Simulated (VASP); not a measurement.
# SnSe (Pnma) in VASP: notebook

SnSe is run at these levels: r2SCAN; tasks: single point.

All numbers are computed with VASP 6.6.1; they aren't measurements. Logs are shortened: lines on timing, memory, paths and dates and some standing lists are left out, and cuts for length are marked.

**Measured values to compare with.**

From “Linear dichroism of the optical properties of SnS and SnSe van der Waals crystals”, 2024, arxiv:2409.17412, for a bulk crystal of SnSe: band gap 0.89 eV (indirect) at 300 K; band gap 0.99 eV (indirect) at 20 K.

How close the calculation comes is told below.

### 1 The cell of the first run

It takes space group Pnma (No. 62, orthorhombic). The conventional cell has a = 11.672 Å, b = 4.124 Å, c = 4.700 Å, α = 90.00°, β = 90.00°, γ = 90.00°. Sn (site symmetry m) has 6 Se at 2.76 to 3.56 Å and 2 Sn at 3.67 Å within 3.7 Å. Se (site symmetry m) has 6 Sn at 2.76 to 3.56 Å within 3.6 Å.

### 2 Single point, r2SCAN

File POSCAR:

```
SnSe
1.0
   11.6721854663      0.0000000000      0.0000000000
    0.0000000000      4.1239907993      0.0000000000
    0.0000000000      0.0000000000      4.6998035038
Sn Se
4 4
Direct
    0.1199647280      0.2500000000      0.1247982966
    0.3800352720      0.7500000000      0.6247982966
    0.6199647280      0.2500000000      0.3752017034
    0.8800352720      0.7500000000      0.8752017034
    0.3520938920      0.2500000000      0.0117193097
    0.1479061080      0.7500000000      0.5117193097
    0.8520938920      0.2500000000      0.4882806903
    0.6479061080      0.7500000000      0.9882806903
```

File INCAR.step1:

```
SYSTEM = SnSe
ALGO = Normal
EDIFF = 1E-5
ENCUT = 550
GGA = PE
GGA_COMPAT = .False.
ISMEAR = -1
LASPH = .True.
LCHARG = .False.
LREAL = .False.
LWAVE = .True.
NBANDS = 50
NELM = 120
PREC = Accurate
SIGMA = 0.02
```

File INCAR.step2:

```
SYSTEM = SnSe
ALGO = Normal
EDIFF = 1E-6
ENCUT = 550
GGA_COMPAT = .False.
ISIF = 2
ISMEAR = -1
ISTART = 1
LASPH = .True.
LCHARG = .False.
LMIXTAU = .True.
LREAL = .False.
LWAVE = .False.
METAGGA = R2SCAN
NBANDS = 50
NELM = 120
PREC = Accurate
SIGMA = 0.02
```

File KPOINTS:

```
k-points
0
Gamma
  4 6 6
  0 0 0
```

Potentials or basis: VASP PAW PBE potentials, release 64 (Sn_d, Se).

On the command line:

```console
> cat potpaw_PBE.64/Sn_d/POTCAR potpaw_PBE.64/Se/POTCAR > POTCAR
> cp INCAR.step1 INCAR
> mpirun -np 1 vasp_std > vasp.out
> cp INCAR.step2 INCAR
> mpirun -np 1 vasp_std > vasp.out
```

OUTCAR:

```text
SYSTEM = SnSe
   EDIFF = 1E-6
   ENCUT = 550
   ISIF = 2
   ISMEAR = -1
   ISTART = 1
   LASPH = .True.
   LREAL = .False.
   METAGGA = R2SCAN
   NELM = 120
   PREC = Accurate

 ion  position               nearest neighbor table
   1  0.120  0.250  0.125-   5 2.76   6 2.77   6 2.77   4 3.67   4 3.67
   2  0.380  0.750  0.625-   6 2.76   5 2.77   5 2.77   3 3.67   3 3.67
   3  0.620  0.250  0.375-   7 2.76   8 2.77   8 2.77   2 3.67   2 3.67
   4  0.880  0.750  0.875-   8 2.76   7 2.77   7 2.77   1 3.67   1 3.67
   5  0.352  0.250  0.012-   1 2.76   2 2.77   2 2.77
   6  0.148  0.750  0.512-   2 2.76   1 2.77   1 2.77
   7  0.852  0.250  0.488-   3 2.76   4 2.77   4 2.77
   8  0.648  0.750  0.988-   4 2.76   3 2.77   3 2.77

  LATTYP: Found a simple orthorhombic cell.
 ALAT       =     4.1239907993
 B/A-ratio  =     1.1396251186
 C/A-ratio  =     2.8303131686

  Lattice vectors:

 A1 = (   0.0000000000,   4.1239907993,   0.0000000000)
 A2 = (   0.0000000000,   0.0000000000,   4.6998035038)
 A3 = (  11.6721854663,   0.0000000000,   0.0000000000)

Analysis of symmetry for initial positions (statically):
=====================================================================
 Subroutine PRICEL returns:
 Original cell was already a primitive cell.

 Routine SETGRP: Setting up the symmetry group for a
 simple orthorhombic supercell.

 Subroutine GETGRP returns: Found  8 space group operations
 (whereof  2 operations were pure point group operations)
 out of a pool of  8 trial point group operations.

The static configuration has the point symmetry S_2 .
 The point group associated with its full space group is D_2h.

Analysis of symmetry for dynamics (positions and initial velocities):
=====================================================================
 Subroutine PRICEL returns:
 Original cell was already a primitive cell.

 Routine SETGRP: Setting up the symmetry group for a
 simple orthorhombic supercell.

 Subroutine GETGRP returns: Found  8 space group operations
 (whereof  2 operations were pure point group operations)
 out of a pool of  8 trial point group operations.

The dynamic configuration has the point symmetry S_2 .
 The point group associated with its full space group is D_2h.

 Subroutine INISYM returns: Found  8 space group operations
 (whereof  2 operations are pure point group operations),
 and found     1 'primitive' translations

----------------------------------------------------------------------------------------

                                     Primitive cell

  volume of cell :     226.2297

  direct lattice vectors                    reciprocal lattice vectors
    11.672185466  0.000000000  0.000000000     0.085673759  0.000000000  0.000000000
     0.000000000  4.123990799  0.000000000     0.000000000  0.242483567  0.000000000
     0.000000000  0.000000000  4.699803504     0.000000000  0.000000000  0.212774853

  length of vectors
    11.672185466  4.123990799  4.699803504     0.085673759  0.242483567  0.212774853

  position of ions in fractional coordinates (direct lattice)
     0.119964728  0.250000000  0.124798297
     0.380035272  0.750000000  0.624798297
     0.619964728  0.250000000  0.375201703
     0.880035272  0.750000000  0.875201703
     0.352093892  0.250000000  0.011719310
     0.147906108  0.750000000  0.511719310
     0.852093892  0.250000000  0.488280690
     0.647906108  0.750000000  0.988280690

  ion indices of the primitive-cell ions
   primitive index   ion index
                 1           1
                 2           2
                 3           3
                 4           4
                 5           5
                 6           6
                 7           7
                 8           8

----------------------------------------------------------------------------------------

 KPOINTS: k-points

Automatic generation of k-mesh.
 Grid dimensions read from file:
 generate k-points for:    4    6    6

 Generating k-lattice:

  Cartesian coordinates                     Fractional coordinates (reciprocal lattice)
     0.021418440  0.000000000  0.000000000     0.250000000  0.000000000  0.000000000
     0.000000000  0.040413928  0.000000000     0.000000000  0.166666667  0.000000000
     0.000000000  0.000000000  0.035462476     0.000000000  0.000000000  0.166666667

  Length of vectors
     0.021418440  0.040413928  0.035462476

  Shift w.r.t. Gamma in fractional coordinates (k-lattice)
     0.000000000  0.000000000  0.000000000

 Subroutine IBZKPT returns following result:
 ===========================================

 Found     48 irreducible k-points:

 Following reciprocal coordinates:
            Coordinates               Weight
  0.000000  0.000000  0.000000      1.000000
  0.250000  0.000000  0.000000      2.000000
  0.500000  0.000000  0.000000      1.000000
  0.000000  0.166667  0.000000      2.000000
  0.250000  0.166667  0.000000      4.000000
  0.500000  0.166667  0.000000      2.000000
[... 16 lines left out ...]
  0.250000  0.500000  0.166667      4.000000
  0.500000  0.500000  0.166667      2.000000
 [... further k-points ...]
   k-points           NKPTS =     48   k-points in BZ     NKDIM =     48   number of bands    NBANDS=     50
   number of dos      NEDOS =    301   number of ions     NIONS =      8
   total plane-waves  NPLWV = 103680
   dimension x,y,z NGX =    90 NGY =   32 NGZ =   36
   dimension x,y,z NGXF=   180 NGYF=   64 NGZF=   72
   ions per type =               4   4
   NGX,Y,Z   is equivalent  to a cutoff of  12.82, 12.90, 12.73 a.u.
   NGXF,Y,Z  is equivalent  to a cutoff of  25.64, 25.80, 25.47 a.u.
 SYSTEM =  SnSe
   PREC   = accura    normal or accurate (medium, high low for compatibility)
   ISTART =      1    job   : 0-new  1-cont  2-samecut
   ICHARG =      0    charge: 1-file 2-atom 10-const
   ISPIN  =      1    spin polarized calculation?
   LNONCOLLINEAR =      F non collinear calculations
   LSORBIT =      F    spin-orbit coupling
   LASPH  =      T    aspherical Exc in radial PAW
   ENCUT  =  550.0 eV  40.42 Ry    6.36 a.u.  22.32  7.89  8.99*2*pi/ulx,y,z
   NELM   =    120;   NELMIN=  2; NELMDL=  0     # of ELM steps
   EDIFF  = 0.1E-05   stopping-criterion for ELM
   LREAL  =      F    real-space projection
   EDIFFG = 0.1E-04   stopping-criterion for IOM
   NSW    =      0    number of steps for IOM
   IBRION =     -1    ionic relax: 0-MD 1-quasi-New 2-CG
   NFREE  =      0    steps in history (QN), initial steepest desc. (CG)
   ISIF   =      2    stress and relaxation
   ISYM   =      2    0-nonsym 1-usesym 2-fastsym
   POTIM  = 0.5000    time-step for ionic-motion
   TEBEG  =    0.0;   TEEND  =   0.0 temperature during run
   PSTRESS=    0.0 pullay stress
   NELECT =      80.0000    total number of electrons
   NUPDOWN=      -1.0000    fix difference up-down
   EMIN   =  10.00;   EMAX   =-10.00  energy-range for DOS
   EFERMI =   0.00;   METHOD = LEGACY
   ISMEAR =    -1;   SIGMA  =   0.02  broadening in eV -4-tet -1-fermi 0-gaus
   EFERMI_NEDOS =   21; number of points for ismear=-14 and -15
   IALGO  =     38    algorithm
   IMIX   =      4    mixing-type and parameters
     AMIX     =   0.40;   BMIX     =  1.00
     AMIX_MAG =   1.60;   BMIX_MAG =  1.00
  volume/ion in A,a.u.               =      28.28       190.83
  Fermi-wavevector in a.u.,A,eV,Ry     =   1.157679  2.187697 18.234822  1.340222
  Thomas-Fermi vector in A             =   2.294289
   LORBIT       =      0    0 simple, 1 ext, 2 COOP (PROOUT), +10 PAW based schemes
   METAGGA = R2SCAN    functional components
   LHFCALC =     F    Hartree Fock is set to
   AEXX    =    0.0000 exact exchange contribution
   IVDW    =     0    specifies the selected vdW correction
   LEPSILON=     F    determine dielectric tensor
   LRPA    =     F    only Hartree local field effects (RPA)
 non-spin polarized calculation
  energy-cutoff  :      550.00
  volume of cell :      226.23
 maximum number of plane-waves:      6660
 NGX is ok and might be reduce to    90

 number of electron      79.9999989 magnetization

 Free energy of the ion-electron system (eV)
  ---------------------------------------------------
  ext. energy  EPLUGINS =         0.00000000
  ---------------------------------------------------
  free energy    TOTEN  =      -159.85137496 eV

  energy without entropy =     -159.85137496  energy(sigma->0) =     -159.85137496

 E-fermi :   5.0101     XC(G=0):  -9.9415

 val. band max:        4.5967143380   @ k =   0.0000   0.0000   0.3333
 cond. band min:       5.6170667062   @ k =   0.0000   0.3333   0.0000
 fundamental gap:      1.0203523682
 Fermi energy:         5.0100889463

 k-point     1 :       0.0000    0.0000    0.0000
  band No.  band energies     occupation
      1     -17.2879      2.00000
      2     -17.2758      2.00000
      3     -17.2692      2.00000
      4     -17.2649      2.00000
      5     -17.2622      2.00000
      6     -17.2613      2.00000
[... 42 lines left out ...]
     49       9.6003      0.00000
     50       9.9537      0.00000

 k-point     2 :       0.2500    0.0000    0.0000
  band No.  band energies     occupation
      1     -17.2866      2.00000
      2     -17.2786      2.00000
      3     -17.2672      2.00000
      4     -17.2646      2.00000
      5     -17.2628      2.00000
      6     -17.2626      2.00000
[... 42 lines left out ...]
     49       9.9279      0.00000
     50       9.9915      0.00000

 k-point     3 :       0.5000    0.0000    0.0000
  band No.  band energies     occupation
      1     -17.2831      2.00000
      2     -17.2831      2.00000
      3     -17.2646      2.00000
      4     -17.2646      2.00000
      5     -17.2638      2.00000
      6     -17.2638      2.00000
[... 1102 lines left out ...]
     49       8.9153      0.00000
     50       8.9160      0.00000

 k-point    24 :       0.5000    0.5000    0.1667
  band No.  band energies     occupation
      1     -17.2803      2.00000
      2     -17.2803      2.00000
      3     -17.2803      2.00000
      4     -17.2803      2.00000
      5     -17.2519      2.00000
      6     -17.2519      2.00000
[... 42 lines left out ...]
     49       8.8712      0.00000
     50       8.8712      0.00000

 [... further k-points ...]

------------------------ aborting loop because EDIFF is reached ----------------------------------------

  FORCE on cell =-STRESS in cart. coord.  units (eV):
  Direction    XX          YY          ZZ          XY          YZ          ZX
  --------------------------------------------------------------------------------------
  -------------------------------------------------------------------------------------
  Total        0.0715732      0.0463442      0.0377732      0.0000000      0.0000000      0.0000000
  in kB        0.5068871      0.3282133      0.2675128      0.0000000      0.0000000      0.0000000
  external PRESSURE =       0.3675377 kB  Pullay stress =       0.0000000 kB

 VOLUME and BASIS-vectors are now :
 -----------------------------------------------------------------------------
  energy-cutoff  :      550.00
  volume of cell :      226.23
      direct lattice vectors                 reciprocal lattice vectors
    11.672185466  0.000000000  0.000000000     0.085673759  0.000000000  0.000000000
     0.000000000  4.123990799  0.000000000     0.000000000  0.242483567  0.000000000
     0.000000000  0.000000000  4.699803504     0.000000000  0.000000000  0.212774853

 POSITION                                       TOTAL-FORCE (eV/Angst)
 -----------------------------------------------------------------------------------
      1.40025      1.03100      0.58653        -0.016698     -0.000000     -0.014922
      4.43584      3.09299      2.93643         0.016698     -0.000000     -0.014922
      7.23634      1.03100      1.76337        -0.016698     -0.000000      0.014922
     10.27193      3.09299      4.11328         0.016698      0.000000      0.014922
      4.10971      1.03100      0.05508         0.005913      0.000000      0.014628
      1.72639      3.09299      2.40498        -0.005913     -0.000000      0.014628
      9.94580      1.03100      2.29482         0.005913      0.000000     -0.014628
      7.56248      3.09299      4.64473        -0.005913     -0.000000     -0.014628
 -----------------------------------------------------------------------------------
    total drift:                                0.000000     -0.000000     -0.000000

  FREE ENERGIE OF THE ION-ELECTRON SYSTEM (eV)
  ---------------------------------------------------
  free  energy   TOTEN  =      -159.8513749566 eV

  energy  without entropy=     -159.8513749566  energy(sigma->0) =     -159.85137496
```

It took 13 min on 1 thread of Intel Xeon 6975P-C (Granite Rapids), shared host; peak memory 0.63 GiB.

Results:

```yaml
Free_energy: -159.8514 eV
Pressure: 0.0 GPa
Largest_force: 0.022 eV/Å
Band_gap_on_the_k_mesh: 1.02 eV (least direct gap 1.37 eV)
```

Forces on the atoms (eV/Å):
```
Sn  -0.017  0.000 -0.015
Sn   0.017  0.000 -0.015
Sn  -0.017  0.000  0.015
Sn   0.017  0.000  0.015
Se   0.006  0.000  0.015
Se  -0.006  0.000  0.015
Se   0.006  0.000 -0.015
Se  -0.006  0.000 -0.015
```

Caveat: the PAW data sets were made with another functional, which shifts forces and pressure a little; spin-orbit coupling is left out, which moves the levels of the heavy elements.

[end of part 1 of 2]
